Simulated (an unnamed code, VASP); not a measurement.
## SrVO3 in VASP and in the unnamed code

```
CELL_PARAMETERS angstrom
3.86172 0.00000 0.00000
0.00000 3.86172 0.00000
0.00000 0.00000 3.86172
ATOMIC_POSITIONS crystal
Sr 0.50000 0.50000 0.50000
V 0.00000 0.00000 0.00000
O 0.50000 0.00000 0.00000
O 0.00000 0.50000 0.00000
O 0.00000 0.00000 0.50000
```

Alike in both runs: task single point; functional r2SCAN; k mesh 8 × 8 × 8; occupations gaussian, width 0.05 eV; collinear spin.

|  | VASP | unnamed code |
| --- | --- | --- |
| version | VASP 6.6.1 | unnamed code |
| potentials or method | VASP PAW PBE potentials, release 64 (Sr_sv, V_sv, O) | scalar-relativistic, plane waves, PAW |
| plane-wave cutoff (eV) | 520 | 500 |
| valence electrons in the cell | 41 | 41 |

VASP gave:

```
gap on the k mesh at the Fermi level (eV)                     : none
pressure (GPa)                                                : -4.1
net moment per atom (μB)                                      : 0.03
size of the moment on the site where the two differ most (μB) : 0.16
```

Task: What did the unnamed code give for the same quantities?

Result: gap on the k mesh at the Fermi level (eV): none; pressure (GPa): -3.2; net moment per atom (μB): 0.20; size of the moment on the site where the two differ most (μB): 0.83.

The net moments are unlike, so the other rows may belong to different states. VASP's potentials were made for PBE, not for r2SCAN. Site moments also hang on the region over which each program counts them. A gap of «none» marks a metal or a gap that the smearing closes. The unnamed code's warnings: stability check not made.

How long it took:

|  | VASP | unnamed code |
| --- | --- | --- |
| wall time | not given | 2.4 s |
| run on | 1 core | 4 threads |
| processor | Intel Xeon 6975P-C (Granite Rapids) | AMD EPYC 9R45 (Zen 5) |
| launch command | `mpirun -np 1 vasp_std > vasp.out` | `dft run input.yaml --threads 4 --pin off --max-ram 7168MiB --backend cpu --events-out ev --progress --plain --runs-dir out` |

Each time is that of a single run on a host shared with other jobs, which can slow it. A run may also have computed things that aren't shown. The unnamed code was a development build.
